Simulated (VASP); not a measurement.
CuPd: single point with LDA

Crystal: CuPd.

```xyz
2
Lattice="2.9330 0.0000 0.0000 0.0000 2.9330 0.0000 0.0000 0.0000 2.9330" Properties=species:S:1:pos:R:3 pbc="T T T"
Cu    0.0000    0.0000    0.0000
Pd    1.4665    1.4665    1.4665
```

```json
{
  "Program": "VASP 6.6.1",
  "Task": "single point",
  "Functional": "LDA",
  "Potentials or basis": "VASP PAW LDA potentials, release 64 (Cu, Pd)",
  "Cutoff": "600 eV",
  "k mesh": "6 × 6 × 6",
  "Occupations": "gaussian, width 0.1 eV",
  "Spin": "no spin polarisation"
}
```

```
Pressure               : 0.6 GPa
Band gap on the k mesh : zero (an odd number of electrons rules out a gap without spin polarisation)
```

Levels at points of the mesh, in eV from the Fermi level:
| k point | band 6 | band 7 | band 8 | band 9 | band 10 | band 11 | band 12 | band 13 | band 14 | band 15 |
| --- | --- | --- | --- | --- | --- | --- | --- | --- | --- | --- |
| (0.00, 0.00, 0.00) | -2.82 | -1.37 | -1.37 | -0.29 | -0.29 | -0.29 | 8.91 | 8.91 | 8.91 | 16.44 |
| (0.50, 0.00, 0.00) | -2.49 | -2.32 | -2.32 | -1.92 | -1.26 | -0.84 | 1.01 | 14.74 | 16.26 | 16.26 |
| (0.50, 0.50, 0.00) | -1.53 | -1.28 | -0.42 | -0.13 | -0.13 | 0.53 | 0.53 | 7.02 | 7.07 | 15.64 |
| (0.50, 0.50, 0.50) | -3.04 | -1.51 | -1.51 | -0.36 | -0.36 | 6.39 | 7.98 | 7.98 | 7.98 | 9.54 |

Wall time 6.9 s on 1 thread of Intel Xeon 8481C (shared host), peak memory 0.13 GiB.
